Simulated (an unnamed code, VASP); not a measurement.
## Two plane-wave programs on ZnO

File INCAR:

```
ALGO     = Normal         # electronic algorithm
DIPOL    = 0.5 0.5 0.380
EDIFF    = 1E-6           # SCF threshold, eV
ENCUT    = 520            # plane-wave cutoff, eV
GGA      = PE             # functional
GGA_COMPAT= F            
IDIPOL   = 3            
ISIF     = 2              # what is computed and relaxed
ISMEAR   = 0              # smearing method
IVDW     = 12             # dispersion correction
LASPH    = T              # aspherical terms in the spheres
LCHARG   = F              # write CHGCAR
LDIPOL   = T            
LREAL    = F              # projectors in reciprocal space
LWAVE    = F              # write WAVECAR
NBANDS   = 26             # bands
NELM     = 120            # most SCF steps
NELMDL   = -8           
PREC     = Accurate       # precision mode
SIGMA    = 0.05           # smearing width, eV
```

Contents of KPOINTS:

```
k-points
0
Gamma
  9 9 1
```

POSCAR

```
ZnO
1.0
    3.2718507611      0.0000000000      0.0000000000
   -1.6359253806      2.8335058765      0.0000000000
    0.0000000000      0.0000000000     17.5000000000
Zn O
2 2
Direct
    0.3333333333      0.6666666667      0.2571428571
    1.0000000000      0.0000000000      0.5028571429
    0.6666666667      0.3333333333      0.2571428571
    1.3333333333     -0.3333333333      0.5028571429
```

Input for the unnamed code:

```yaml
crystal:
  lattice:
    - [3.2718507611, 0.0, 0.0]
    - [-1.6359253806, 2.8335058765, 0.0]
    - [0.0, 0.0, 17.5]
  atoms:
    - { symbol: Zn, position: [0.3333333333, 0.6666666667, 0.2571428571] }
    - { symbol: O, position: [0.6666666667, 0.3333333333, 0.2571428571] }
    - { symbol: Zn, position: [1.0, 0.0, 0.5028571429] }
    - { symbol: O, position: [1.3333333333, -0.3333333333, 0.5028571429] }
basis:
  ecutwfc: 420
kpoints:
  mp_grid: { grid: [9, 9, 1] }
hamiltonian:
  xc: pbe
  pseudopotentials: { kind: paw, paw: { folder: soft_1 } }
  dispersion: d3bj
scf:
  occupations: { method: gaussian, width: 0.05 }
output:
  forces: true
  eigenvalues: true
efield:
  axis: 3
  dipole_correction: true
  ramp_width: 0.04
```

Alike in both runs: task single point; functional PBE; dispersion D3(BJ); k mesh 9 × 9 × 1; occupations gaussian, width 0.05 eV; no spin polarisation.

```csv
,VASP,unnamed code
version,VASP 6.6.1,unnamed code
potentials or method,"VASP PAW PBE potentials, release 64 (Zn, O), cutoff 520 eV","scalar-relativistic, plane waves, PAW"
valence electrons in the cell,36,36
```

The unnamed code gave:

* gap on the k mesh at the Fermi level (eV): 1.35
* least direct gap on the mesh (eV): 1.35
* rms of the force components (eV/Å): 0.028

Q: Estimate VASP's values.

A: gap on the k mesh at the Fermi level (eV): 1.36; least direct gap on the mesh (eV): 1.36; rms of the force components (eV/Å): 0.027.

How long it took:

|  | unnamed code | VASP |
| --- | --- | --- |
| wall time | 4 s | not given |
| run on | 1 thread | 1 core |
| processor | AMD EPYC 7R43 (Zen 3) | Intel Xeon Platinum 8259CL (Skylake/Cascade Lake) |
| launch command | `dft run input.yaml --threads 1 --pin off --max-ram 3072MiB --backend cpu --events-out ev --progress --plain --runs-dir out` | `mpirun -np 1 vasp_std > vasp.out` |

Each run was timed once on a shared host, so it is rough. A run may also have computed things that aren't shown. The unnamed code was a development build. These times show the scale of the cost.
